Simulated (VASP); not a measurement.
# TiO2 in VASP: notebook

Runs on TiO2. Level: PBE+D3(BJ). Tasks: single point.

Program: VASP 6.6.1. These are calculated values, not measurements. Logs are shortened: lines on timing, memory, paths and dates and some standing lists are left out, and cuts for length are marked.

## 1. The cell of the first run

The cell holds a slab with vacuum, 3 atoms: a = 2.828 Å, b = 2.828 Å, c = 32.000 Å, α = 90.00°, β = 90.00°, γ = 120.00°.

## 2. Single point, PBE+D3(BJ)

The input, INCAR:

```
SYSTEM = TiO2
PREC = Accurate
ENCUT = 520
EDIFF = 1E-6
ISMEAR = 0
SIGMA = 0.02
LREAL = .FALSE.
LASPH = .TRUE.
NELM = 120
ALGO = Normal
ISIF = 2
LWAVE = .FALSE.
LCHARG = .FALSE.
LDIPOL = .TRUE.
IDIPOL = 3
DIPOL = 0.5 0.5 0.500
GGA = PE
IVDW = 12
NBANDS = 19
GGA_COMPAT = .FALSE.
NELMDL = -8
```

The input, KPOINTS:

```
Automatic mesh
0
G
  9 9 1
  0 0 0
```

The input, POSCAR:

```
TiO2
1.0
    2.8280000000      0.0000000000      0.0000000000
   -1.4140000000      2.4491198419      0.0000000000
    0.0000000000      0.0000000000     32.0000000000
Ti O
1 2
Direct
    0.0000000000      0.0000000000      0.5000000000
    0.3333333333      0.6666666667      0.5309375000
    0.6666666667      0.3333333333      0.4690625000
```

Potentials or basis: VASP PAW PBE potentials, release 64 (Ti_sv, O).

Run with:

```bash
> cat potpaw_PBE.64/Ti_sv/POTCAR potpaw_PBE.64/O/POTCAR > POTCAR
> mpirun -np 1 vasp_std > vasp.out
```

OUTCAR:

```text
SYSTEM = TiO2
   PREC = Accurate
   ENCUT = 520
   EDIFF = 1E-6
   ISMEAR = 0
   LREAL = .FALSE.
   LASPH = .TRUE.
   NELM = 120
   ISIF = 2
   GGA = PE
   IVDW = 12
   NELMDL = -8
 IVDW          = 12

 ion  position               nearest neighbor table
   1  0.000  0.000  0.500-   2 1.91   3 1.91   2 1.91   3 1.91   3 1.91   2 1.91
   2  0.333  0.667  0.531-   1 1.91   1 1.91   1 1.91
   3  0.667  0.333  0.469-   1 1.91   1 1.91   1 1.91

  LATTYP: Found a hexagonal cell.
 ALAT       =     2.8280000000
 C/A-ratio  =    11.3154172560

  Lattice vectors:

 A1 = (   2.8280000000,   0.0000000000,   0.0000000000)
 A2 = (  -1.4140000000,   2.4491198419,   0.0000000000)
 A3 = (   0.0000000000,   0.0000000000,  32.0000000000)

Analysis of symmetry for initial positions (statically):
=====================================================================
 Subroutine PRICEL returns:
 Original cell was already a primitive cell.

 Routine SETGRP: Setting up the symmetry group for a
 hexagonal supercell.

 Subroutine GETGRP returns: Found 12 space group operations
 (whereof 12 operations were pure point group operations)
 out of a pool of 24 trial point group operations.

The static configuration has the point symmetry D_3d.

Analysis of symmetry for dynamics (positions and initial velocities):
=====================================================================
 Subroutine PRICEL returns:
 Original cell was already a primitive cell.

 Routine SETGRP: Setting up the symmetry group for a
 hexagonal supercell.

 Subroutine GETGRP returns: Found 12 space group operations
 (whereof 12 operations were pure point group operations)
 out of a pool of 24 trial point group operations.

The dynamic configuration has the point symmetry D_3d.

 Subroutine INISYM returns: Found 12 space group operations
 (whereof 12 operations are pure point group operations),
 and found     1 'primitive' translations

----------------------------------------------------------------------------------------

                                     Primitive cell

  volume of cell :     221.6355

  direct lattice vectors                    reciprocal lattice vectors
     2.828000000  0.000000000  0.000000000     0.353606789  0.204154975  0.000000000
    -1.414000000  2.449119842  0.000000000     0.000000000  0.408309950  0.000000000
     0.000000000  0.000000000 32.000000000     0.000000000  0.000000000  0.031250000

  length of vectors
     2.828000000  2.828000000 32.000000000     0.408309950  0.408309950  0.031250000

  position of ions in fractional coordinates (direct lattice)
     0.000000000  0.000000000  0.500000000
     0.333333333  0.666666667  0.530937500
     0.666666667  0.333333333  0.469062500

  ion indices of the primitive-cell ions
   primitive index   ion index
                 1           1
                 2           2
                 3           3

----------------------------------------------------------------------------------------

 KPOINTS: Automatic mesh

Automatic generation of k-mesh.
 Grid dimensions read from file:
 generate k-points for:    9    9    1

 Generating k-lattice:

  Cartesian coordinates                     Fractional coordinates (reciprocal lattice)
     0.039289643  0.022683886  0.000000000     0.111111111 -0.000000000  0.000000000
     0.000000000  0.045367772  0.000000000     0.000000000  0.111111111  0.000000000
     0.000000000  0.000000000  0.031250000     0.000000000  0.000000000  1.000000000

  Length of vectors
     0.045367772  0.045367772  0.031250000

  Shift w.r.t. Gamma in fractional coordinates (k-lattice)
     0.000000000  0.000000000  0.000000000

 Subroutine IBZKPT returns following result:
 ===========================================

 Found     12 irreducible k-points:

 Following reciprocal coordinates:
            Coordinates               Weight
  0.000000  0.000000  0.000000      1.000000
  0.111111  0.000000  0.000000      6.000000
  0.222222  0.000000  0.000000      6.000000
  0.333333  0.000000  0.000000      6.000000
  0.444444  0.000000  0.000000      6.000000
  0.111111  0.111111  0.000000      6.000000
  0.222222  0.111111  0.000000     12.000000
  0.333333  0.111111  0.000000     12.000000
  0.444444  0.111111  0.000000      6.000000
  0.222222  0.222222  0.000000      6.000000
  0.333333  0.222222  0.000000     12.000000
  0.333333  0.333333  0.000000      2.000000
   k-points           NKPTS =     12   k-points in BZ     NKDIM =     12   number of bands    NBANDS=     19
   number of dos      NEDOS =    301   number of ions     NIONS =      3
   total plane-waves  NPLWV = 138240
   dimension x,y,z NGX =    24 NGY =   24 NGZ =  240
   dimension x,y,z NGXF=    48 NGYF=   48 NGZF=  480
   ions per type =               1   2
   NGX,Y,Z   is equivalent  to a cutoff of  14.11, 14.11, 12.47 a.u.
   NGXF,Y,Z  is equivalent  to a cutoff of  28.22, 28.22, 24.94 a.u.
 SYSTEM =  TiO2
   PREC   = accura    normal or accurate (medium, high low for compatibility)
   ISTART =      0    job   : 0-new  1-cont  2-samecut
   ICHARG =      2    charge: 1-file 2-atom 10-const
   ISPIN  =      1    spin polarized calculation?
   LNONCOLLINEAR =      F non collinear calculations
   LSORBIT =      F    spin-orbit coupling
   LASPH  =      T    aspherical Exc in radial PAW
   ENCUT  =  520.0 eV  38.22 Ry    6.18 a.u.   5.26  5.26 59.50*2*pi/ulx,y,z
   NELM   =    120;   NELMIN=  2; NELMDL= -8     # of ELM steps
   EDIFF  = 0.1E-05   stopping-criterion for ELM
   LREAL  =      F    real-space projection
   EDIFFG = 0.1E-04   stopping-criterion for IOM
   NSW    =      0    number of steps for IOM
   IBRION =     -1    ionic relax: 0-MD 1-quasi-New 2-CG
   NFREE  =      0    steps in history (QN), initial steepest desc. (CG)
   ISIF   =      2    stress and relaxation
   ISYM   =      2    0-nonsym 1-usesym 2-fastsym
   POTIM  = 0.5000    time-step for ionic-motion
   TEBEG  =    0.0;   TEEND  =   0.0 temperature during run
   PSTRESS=    0.0 pullay stress
   NELECT =      24.0000    total number of electrons
   NUPDOWN=      -1.0000    fix difference up-down
   EMIN   =  10.00;   EMAX   =-10.00  energy-range for DOS
   EFERMI =   0.00;   METHOD = LEGACY
   ISMEAR =     0;   SIGMA  =   0.02  broadening in eV -4-tet -1-fermi 0-gaus
   EFERMI_NEDOS =   21; number of points for ismear=-14 and -15
   IALGO  =     38    algorithm
   IMIX   =      4    mixing-type and parameters
     AMIX     =   0.40;   BMIX     =  1.00
     AMIX_MAG =   1.60;   BMIX_MAG =  1.00
  volume/ion in A,a.u.               =      73.88       498.56
  Fermi-wavevector in a.u.,A,eV,Ry     =   0.780307  1.474566  8.284299  0.608879
  Thomas-Fermi vector in A             =   1.883591
   LORBIT       =      0    0 simple, 1 ext, 2 COOP (PROOUT), +10 PAW based schemes
   GGA     = PE    functional components
   LHFCALC =     F    Hartree Fock is set to
   AEXX    =    0.0000 exact exchange contribution
   IVDW    =    12    specifies the selected vdW correction
   LEPSILON=     F    determine dielectric tensor
   LRPA    =     F    only Hartree local field effects (RPA)
 non-spin polarized calculation
 Gauss-broadening in eV      SIGMA  =   0.02
  energy-cutoff  :      520.00
  volume of cell :      221.64
 maximum number of plane-waves:      5989
 NGX is ok and might be reduce to    24
   NGX = 11   NGY = 11   NGZ =119

 dipolmoment           0.000000      0.000000      0.000000 electrons x Angstroem

 number of electron      23.9999998 magnetization

 dipolmoment           0.000000      0.000000     -0.000000 electrons x Angstroem

 Free energy of the ion-electron system (eV)
  ---------------------------------------------------
  ext. energy  EPLUGINS =         0.00000000
  ---------------------------------------------------
  free energy    TOTEN  =       -26.11233928 eV

  energy without entropy =      -26.11233928  energy(sigma->0) =      -26.11233928

 E-fermi :  -6.6936     XC(G=0):  -1.8953

 val. band max:       -6.8201518803   @ k =   0.0000   0.0000   0.0000
 cond. band min:      -3.6514080096   @ k =   0.0000   0.0000   0.0000
 fundamental gap:      3.1687438707
 Fermi energy:        -6.6936030963

 k-point     1 :       0.0000    0.0000    0.0000
  band No.  band energies     occupation
      1     -62.6670      2.00000
      2     -38.9969      2.00000
      3     -38.5630      2.00000
      4     -38.5630      2.00000
      5     -24.5180      2.00000
      6     -22.5419      2.00000
[... 11 lines left out ...]
     18       1.1085      0.00000
     19       1.4125      0.00000

 k-point     2 :       0.1111    0.0000    0.0000
  band No.  band energies     occupation
      1     -62.6507      2.00000
      2     -38.9689      2.00000
      3     -38.6857      2.00000
      4     -38.5854      2.00000
      5     -24.3105      2.00000
      6     -22.6481      2.00000
[... 11 lines left out ...]
     18       1.4636      0.00000
     19       1.7794      0.00000

 k-point     3 :       0.2222    0.0000    0.0000
  band No.  band energies     occupation
      1     -62.6093      2.00000
      2     -38.9922      2.00000
      3     -38.8903      2.00000
      4     -38.6415      2.00000
      5     -23.8140      2.00000
      6     -22.8801      2.00000
[... 11 lines left out ...]
     18       2.4217      0.00000
     19       2.6776      0.00000

 k-point     4 :       0.3333    0.0000    0.0000
  band No.  band energies     occupation
      1     -62.5619      2.00000
      2     -39.3148      2.00000
      3     -38.8090      2.00000
      4     -38.7045      2.00000
      5     -23.5361      2.00000
      6     -22.8340      2.00000
[... 143 lines left out ...]
     18       4.8300      0.00000
     19       4.8408      0.00000

 k-point    11 :       0.3333    0.2222    0.0000
  band No.  band energies     occupation
      1     -62.5169      2.00000
      2     -39.3863      2.00000
      3     -39.0047      2.00000
      4     -38.7313      2.00000
      5     -23.2663      2.00000
      6     -22.7788      2.00000
[... 11 lines left out ...]
     18       6.5724      0.00000
     19       6.7703      0.00000

 k-point    12 :       0.3333    0.3333    0.0000
  band No.  band energies     occupation
      1     -62.5086      2.00000
      2     -39.2308      2.00000
      3     -39.2308      2.00000
      4     -38.7185      2.00000
      5     -22.9934      2.00000
      6     -22.9934      2.00000
[... 11 lines left out ...]
     18       8.0682      0.00000
     19       8.4630      0.00000

------------------------ aborting loop because EDIFF is reached ----------------------------------------

 vacuum level on the upper side and lower side of the slab       (xc-potential included)        -0.147        -0.147

 Edisp (eV)   -0.45169

 E8    (eV) :    -0.1889

  FORCE on cell =-STRESS in cart. coord.  units (eV):
  Direction    XX          YY          ZZ          XY          YZ          ZX
  --------------------------------------------------------------------------------------
  -------------------------------------------------------------------------------------
  Total       6.90173     6.90173     2.08875     0.00000     0.00000    -0.00000
  in kB      49.89178    49.89178    15.09932     0.00000     0.00000    -0.00000
  external pressure =       38.29 kB  Pullay stress =        0.00 kB

 VOLUME and BASIS-vectors are now :
 -----------------------------------------------------------------------------
  energy-cutoff  :      520.00
  volume of cell :      221.64
      direct lattice vectors                 reciprocal lattice vectors
     2.828000000  0.000000000  0.000000000     0.353606789  0.204154975  0.000000000
    -1.414000000  2.449119842  0.000000000     0.000000000  0.408309950  0.000000000
     0.000000000  0.000000000 32.000000000     0.000000000  0.000000000  0.031250000

 POSITION                                       TOTAL-FORCE (eV/Angst)
 -----------------------------------------------------------------------------------
      0.00000      0.00000     16.00000         0.000000      0.000000      0.000000
     -0.00000      1.63275     16.99000         0.000000      0.000000      1.075832
      1.41400      0.81637     15.01000        -0.000000     -0.000000     -1.075832
 -----------------------------------------------------------------------------------
    total drift:                               -0.000000      0.000000      0.000000

  FREE ENERGIE OF THE ION-ELECTRON SYSTEM (eV)
  ---------------------------------------------------
  free  energy   TOTEN  =       -26.5640317185 eV

  energy  without entropy=      -26.5640317185  energy(sigma->0) =      -26.56403172

 vacuum level on the upper side and lower side of the slab         1.621         1.621
```

It took 2.2 min on 1 thread of Intel Xeon (Emerald Rapids), shared host; peak memory 0.39 GiB.

Results:

- Free energy: -26.5640 eV
- Largest force: 1.076 eV/Å
- Band gap on the k mesh: 3.17 eV
- Dispersion energy per atom: -0.151 eV

Forces in eV/Å, atoms in the order of the input:
```
Ti   0.000  0.000  0.000
O    0.000  0.000  1.076
O    0.000  0.000 -1.076
```

Levels at points of the mesh, in eV from the valence-band top:
| k point | band 8 | band 9 | band 10 | band 11 | band 12 | band 13 | band 14 | band 15 | band 16 | band 17 |
| --- | --- | --- | --- | --- | --- | --- | --- | --- | --- | --- |
| (0.00, 0.00, 0.00) | -3.67 | -3.67 | -0.81 | 0.00 | 0.00 | 3.17 | 3.17 | 4.99 | 7.71 | 7.71 |

## 3. Single point, PBE+D3(BJ)

This run uses another cell than the first one.

The input, INCAR:

```
SYSTEM = TiO2
  ALGO = Normal
  DIPOL = 0.5 0.5 0.500
  EDIFF = 1E-6
  ENCUT = 520
  GGA = PE
  GGA_COMPAT = .FALSE.
  IDIPOL = 3
  ISIF = 2
  ISMEAR = 0
  IVDW = 12
  LASPH = .TRUE.
  LCHARG = .FALSE.
  LDIPOL = .TRUE.
  LREAL = .FALSE.
  LWAVE = .FALSE.
  NBANDS = 19
  NELM = 120
  NELMDL = -8
  PREC = Accurate
  SIGMA = 0.02
```

The input, KPOINTS:

```
k-points
0
G
  9 9 1
  0 0 0
```

The input, POSCAR:

```
TiO2
1.0
    3.0260000000      0.0000000000      0.0000000000
   -1.5130000000      2.6205928718      0.0000000000
    0.0000000000      0.0000000000     32.0000000000
Ti O
1 2
Direct
    0.0000000000      0.0000000000      0.5000000000
    0.3333333333      0.6666666667      0.5309375000
    0.6666666667      0.3333333333      0.4690625000
```

Potentials or basis: VASP PAW PBE potentials, release 64 (Ti_sv, O).

Run with:

```bash
> cat potpaw_PBE.64/Ti_sv/POTCAR potpaw_PBE.64/O/POTCAR > POTCAR
> mpirun -np 1 vasp_std > vasp.out
```

OUTCAR:

```text
SYSTEM = TiO2
   EDIFF = 1E-6
   ENCUT = 520
   GGA = PE
   ISIF = 2
   ISMEAR = 0
   IVDW = 12
   LASPH = .TRUE.
   LREAL = .FALSE.
   NELM = 120
   NELMDL = -8
   PREC = Accurate
 IVDW          = 12

 ion  position               nearest neighbor table
   1  0.000  0.000  0.500-   2 2.01   3 2.01   2 2.01   3 2.01   3 2.01   2 2.01
   2  0.333  0.667  0.531-   1 2.01   1 2.01   1 2.01
   3  0.667  0.333  0.469-   1 2.01   1 2.01   1 2.01

  LATTYP: Found a hexagonal cell.
 ALAT       =     3.0260000000
 C/A-ratio  =    10.5750165235

  Lattice vectors:

 A1 = (   3.0260000000,   0.0000000000,   0.0000000000)
 A2 = (  -1.5130000000,   2.6205928718,   0.0000000000)
 A3 = (   0.0000000000,   0.0000000000,  32.0000000000)

Analysis of symmetry for initial positions (statically):
=====================================================================
 Subroutine PRICEL returns:
 Original cell was already a primitive cell.

 Routine SETGRP: Setting up the symmetry group for a
 hexagonal supercell.

 Subroutine GETGRP returns: Found 12 space group operations
 (whereof 12 operations were pure point group operations)
[... 162 lines left out ...]
 fundamental gap:      2.6065610841
 Fermi energy:        -6.5864490573

 k-point     1 :       0.0000    0.0000    0.0000
  band No.  band energies     occupation
      1     -63.3141      2.00000
      2     -39.5578      2.00000
      3     -39.3025      2.00000
      4     -39.3025      2.00000
      5     -24.0337      2.00000
      6     -22.4380      2.00000
[... 241 lines left out ...]
      6     -22.8334      2.00000
[... 11 lines left out ...]
     18       6.7695      0.00000
     19       7.1332      0.00000

------------------------ aborting loop because EDIFF is reached ----------------------------------------

 vacuum level on the upper side and lower side of the slab       (xc-potential included)        -0.007        -0.007

 Edisp (eV)   -0.39015

 E8    (eV) :    -0.1625

  FORCE on cell =-STRESS in cart. coord.  units (eV):
  Direction    XX          YY          ZZ          XY          YZ          ZX
  --------------------------------------------------------------------------------------
  -------------------------------------------------------------------------------------
  Total      -2.27800    -2.27800    -1.44053     0.00000     0.00000     0.00000
  in kB     -14.38287   -14.38287    -9.09523     0.00000     0.00000     0.00000
  external pressure =      -12.62 kB  Pullay stress =        0.00 kB

 VOLUME and BASIS-vectors are now :
 -----------------------------------------------------------------------------
  energy-cutoff  :      520.00
  volume of cell :      253.76
      direct lattice vectors                 reciprocal lattice vectors
     3.026000000  0.000000000  0.000000000     0.330469266  0.190796520  0.000000000
    -1.513000000  2.620592872  0.000000000     0.000000000  0.381593040  0.000000000
     0.000000000  0.000000000 32.000000000     0.000000000  0.000000000  0.031250000

 POSITION                                       TOTAL-FORCE (eV/Angst)
 -----------------------------------------------------------------------------------
      0.00000      0.00000     16.00000         0.000000      0.000000      0.000000
     -0.00000      1.74706     16.99000         0.000000     -0.000000     -0.702729
      1.51300      0.87353     15.01000        -0.000000      0.000000      0.702729
 -----------------------------------------------------------------------------------
    total drift:                                0.000000      0.000000      0.000000

  FREE ENERGIE OF THE ION-ELECTRON SYSTEM (eV)
  ---------------------------------------------------
  free  energy   TOTEN  =       -26.8517014834 eV

  energy  without entropy=      -26.8517014834  energy(sigma->0) =      -26.85170148

 vacuum level on the upper side and lower side of the slab         1.549         1.549
```

OSZICAR:

```text
N       E                     dE             d eps       ncg     rms          rms(c)
DAV:   1     0.229273175498E+03    0.22927E+03   -0.11458E+04   552   0.984E+02
DAV:   2     0.210370957536E+01   -0.22717E+03   -0.21575E+03   634   0.276E+02
DAV:   3    -0.336177951952E+02   -0.35722E+02   -0.35569E+02   708   0.113E+02
[... 20 lines left out ...]
DAV:  24    -0.264615430680E+02   -0.16823E-04   -0.11497E-06   477   0.875E-03    0.972E-04
DAV:  25    -0.264615471296E+02   -0.40617E-05   -0.11680E-07   402   0.205E-03    0.113E-03
DAV:  26    -0.264615494212E+02   -0.22916E-05   -0.73733E-08   378   0.171E-03    0.862E-04
DAV:  27    -0.264615506935E+02   -0.12723E-05   -0.61321E-08   358   0.249E-03    0.412E-04
DAV:  28    -0.264615509988E+02   -0.30526E-06   -0.16581E-08   343   0.727E-04
   1 F= -.26851701E+02 E0= -.26851701E+02  d E =-.133659E-78
```

Run time: 2.8 min. Hardware: 1 thread of Intel Xeon (Emerald Rapids), shared host; peak memory 0.39 GiB.

Results:

```yaml
Free_energy: -26.8517 eV
Largest_force: 0.703 eV/Å
Band_gap_on_the_k_mesh: 2.61 eV (least direct gap 2.74 eV)
Dispersion_energy_per_atom: -0.130 eV
```

Forces in eV/Å, atoms in the order of the input:
```
Ti   0.000  0.000  0.000
O    0.000  0.000 -0.703
O    0.000  0.000  0.703
```
